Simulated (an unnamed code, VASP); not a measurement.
**One calculation of TiAl3, two programs**

```xyz
4
Lattice="-1.9109 1.9109 4.2667 1.9109 -1.9109 4.2667 1.9109 1.9109 -4.2667" Properties=species:S:1:pos:R:3 pbc="T T T"
Ti    0.0000    0.0000    0.0000
Al    0.0000    0.0000    4.2667
Al    0.0000    1.9109    2.1334
Al    1.9109    0.0000    2.1334
```

Alike in both runs: functional PBEsol; k mesh 16 × 16 × 16; occupations fermi-dirac, width 0.15 eV; no spin polarisation.

The unnamed code relaxed the structure, and its values are those at the end. VASP's run is a single point on that final structure, the one shown.

|  | VASP | unnamed code |
| --- | --- | --- |
| version | VASP 6.6.1 | unnamed code |
| potentials or method | VASP PAW PBE potentials, release 64 (Ti_sv, Al) | scalar-relativistic, plane waves, PAW |
| plane-wave cutoff (eV) | 520 | 420 |
| valence electrons in the cell | 21 | 21 |

VASP gave:

- gap on the k mesh at the Fermi level (eV): none
- pressure (GPa): 0.1

Which values does the unnamed code return?

gap on the k mesh at the Fermi level (eV): none; pressure (GPa): 0.0.

VASP's potentials were made for PBE, not for PBEsol, and the unnamed code warns of the same on its side. A gap of «none» marks a metal or a gap that the smearing closes.

Time and hardware:

- unnamed code: 17 s of wall time on 5 threads of an Intel Xeon at 2.3 GHz, started by `dft run input.yaml --threads 5 --pin off --max-ram 6144MiB --backend cpu --events-out ev --progress --plain --runs-dir out`.

Each time is that of a single run on a shared host, so it is rough. The unnamed code's time covers its whole relaxation, of 4 steps. The unnamed code was a development build. These times show the scale of the cost.
